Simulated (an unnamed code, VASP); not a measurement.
## Two plane-wave programs on Cs3Pb2S3

```
Cs Pb S
1.0
     7.07025    0.00000    0.00000
    -3.53513    6.12302    0.00000
     0.00000    0.00000    6.58215
Cs Pb S
3 2 3
Direct
  0.00000 0.00000 0.00000
  0.33333 0.66667 0.00000
  0.66667 0.33333 0.00000
  0.33333 0.66667 0.50000
  0.66667 0.33333 0.50000
  0.50000 0.00000 0.50000
  0.00000 0.50000 0.50000
  0.50000 0.50000 0.50000
```

Alike in both runs: task relaxation of cell and atoms; functional PBE; k mesh 3 × 3 × 4; occupations gaussian, width 0.1 eV; no spin polarisation.

|  | VASP | unnamed code |
| --- | --- | --- |
| version | VASP 6.6.1 | unnamed code |
| potentials or method | VASP PAW PBE potentials, release 64 (Cs_sv, Pb_d, S), cutoff 600 eV | scalar-relativistic, plane waves, PAW |
| valence electrons in the cell | 73 | 73 |

|  | VASP | unnamed code | unnamed code less VASP |
| --- | --- | --- | --- |
| gap on the k mesh at the Fermi level, each at its own relaxed structure (eV) | none | none | - |
| relaxed volume (Å³/atom) | 66.62 | 65.95 | -0.673 |
| relaxed length of the cell vector where the two differ most in proportion (Å) | 6.906 | 6.875 | -0.0305 |

A gap of «none» marks a metal or a gap that the smearing closes.

Neither program's run includes spin-orbit coupling. Noted on VASP's run: the volume moved by over 15 %.

How long it took:

|  | VASP | unnamed code |
| --- | --- | --- |
| wall time | not given | 106 s |
| run on | 1 core | 1 thread |
| processor | Intel Xeon 6975P-C (Granite Rapids) | AMD EPYC 7R13 (Zen 3) |
| launch command | `mpirun -np 1 vasp_std > vasp.out` | `dft run input.yaml --threads 1 --pin off --max-ram 2560MiB --backend cpu --events-out ev --progress --plain --runs-dir out` |

Each time is that of a single run on a shared host, so it is rough. The unnamed code's time covers its whole relaxation, of 12 steps. The unnamed code was a development build. These times show the scale of the cost.
